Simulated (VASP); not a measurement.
Set up this calculation in VASP 6.6.1, as the native input.

```yaml
Task: single point
Functional: PBEsol
Potentials_or_basis: VASP PAW PBE potentials, release 64 (Ce)
Cutoff: 500 eV
k_mesh: 8 × 8 × 8
Occupations: gaussian, width 0.1 eV
Spin: collinear spin, ferromagnetic start
Starting_moments: "[1.0] μB"
Dipole_correction: no
Further_INCAR_settings: ALGO = Normal; EDIFF = 1e-06; NBANDS = 16
```

The structure of Ce lies in POSCAR:

```
Ce
1.0
    3.3658920000      0.0000000000      0.0000000000
   -1.1219639649      3.1733934230      0.0000000000
   -1.1219639649     -1.5866966370      2.7482393636
Ce
1
Direct
    0.0000000000      0.0000000000      0.0000000000
```

This isn't the form of Ce at room conditions, which is fcc.

These files were run (other wordings do the same):

INCAR

```
PREC = Accurate ; ENCUT = 500
EDIFF = 1E-6 ; ISMEAR = 0
SIGMA = 0.1 ; LREAL = F
LASPH = T ; NELM = 200
ALGO = Normal ; ISIF = 2
LWAVE = F ; LCHARG = T
ISPIN = 2 ; MAGMOM = 1
LORBIT = 11 ; LMAXMIX = 6
GGA = PS ; LELF = T
LVHAR = T ; NBANDS = 16
GGA_COMPAT = F
```

KPOINTS

```
regular mesh
0
Gamma
  8 8 8
```

Potentials or basis: VASP PAW PBE potentials, release 64 (Ce).

The run is started by

```console
$ cat potpaw_PBE.64/Ce/POTCAR > POTCAR
$ mpirun -np 1 vasp_std > vasp.out
```

Results of the run:

The pressure is -5.5 GPa and the net moment is 0.36 μB per cell. The site moments are Ce +0.30 μB and the valence electrons inside the program's atomic spheres are Ce 9.77.

Caveat: the magnetic or orbital state may not be the lowest; the cell stands under tension; the PAW data sets were made with another functional, which shifts forces and pressure a little.

Run time: 83 s on 1 thread of Intel Xeon 8481C, with other jobs on the host, peak memory 0.19 GiB.
